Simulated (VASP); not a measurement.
Set up this calculation in VASP 6.6.1, as the native input.

```
Task                   : single point
Functional             : r2SCAN
Potentials or basis    : VASP PAW PBE potentials, release 64 (Ba_sv, Ti_sv, O)
Cutoff                 : 520 eV
k mesh                 : 6 × 6 × 6
Occupations            : gaussian, width 0.02 eV
Spin                   : no spin polarisation
Dipole correction      : no
Further INCAR settings : ALGO = Normal; EDIFF = 1e-06; NBANDS = 28
```

BaTiO3:

```xyz
5
Lattice="3.9731 0.0107 0.0014 0.0086 2.8347 2.7935 -0.0066 -2.8929 2.8515" Properties=species:S:1:pos:R:3 pbc="T T T"
Ba    0.0986    0.0564   -0.0987
Ti    1.9213    0.0428    2.8678
O     0.0152   -0.0816    2.8463
O     1.9114   -1.4529    4.2978
O     1.9671    1.4182    4.2016
```

This cell differs from its parent crystal: atoms moved at random and the cell strained at random.

The input as run:

POSCAR

```
BaTiO3
1.0
    3.9730786883      0.0106859545      0.0013535112
    0.0085761927      2.8346791701      2.7934729838
   -0.0066425956     -2.8928981027      2.8515129103
Ba Ti O
1 1 3
Direct
    0.0247989256     -0.0077689444     -0.0270272603
    0.4832934448      0.5197822080      0.4962960470
    0.0036277728      0.4949966192      0.5132536971
    0.4816635330      0.5118445490      1.0055478374
    0.4937571945      1.0010923576      0.4925253068
```

INCAR.step1

```
ALGO = Normal ; EDIFF = 1E-4
ENCUT = 520 ; GGA = PE
ISMEAR = 0 ; LASPH = T
LCHARG = F ; LREAL = F
LWAVE = T ; NBANDS = 28
NELM = 80 ; PREC = Accurate
SIGMA = 0.02
```

INCAR.step2

```
ALGO = Normal ; EDIFF = 1E-6
ENCUT = 520 ; ISIF = 2
ISMEAR = 0 ; ISTART = 1
LASPH = T ; LCHARG = T
LELF = T ; LMIXTAU = T
LREAL = F ; LVHAR = T
LWAVE = F ; METAGGA = R2SCAN
NBANDS = 28 ; NELM = 80
PREC = Accurate ; SIGMA = 0.02
```

KPOINTS

```
k-points
0
Gamma
  6 6 6
```

Potentials or basis: VASP PAW PBE potentials, release 64 (Ba_sv, Ti_sv, O).

Launch:

```sh
$ cat potpaw_PBE.64/Ba_sv/POTCAR potpaw_PBE.64/Ti_sv/POTCAR potpaw_PBE.64/O/POTCAR > POTCAR
$ cp INCAR.step1 INCAR
$ mpirun -np 1 vasp_std > vasp.out
$ cp INCAR.step2 INCAR
$ mpirun -np 1 vasp_std > vasp.out
```

It gave:

| Quantity | Value |
| --- | --- |
| Pressure | 2.9 GPa |
| Largest force | 1.555 eV/Å |
| Band gap on the k mesh | 2.20 eV (least direct gap 2.36 eV) |

Caveat: the cell differs from its parent crystal (atoms moved at random and the cell strained at random); the PAW data sets were made with another functional, which shifts forces and pressure a little; spin-orbit coupling is left out, which moves the levels of the heavy elements.

It took 18 min on 1 thread of Intel Xeon 8259CL (shared host), peak memory 0.32 GiB.
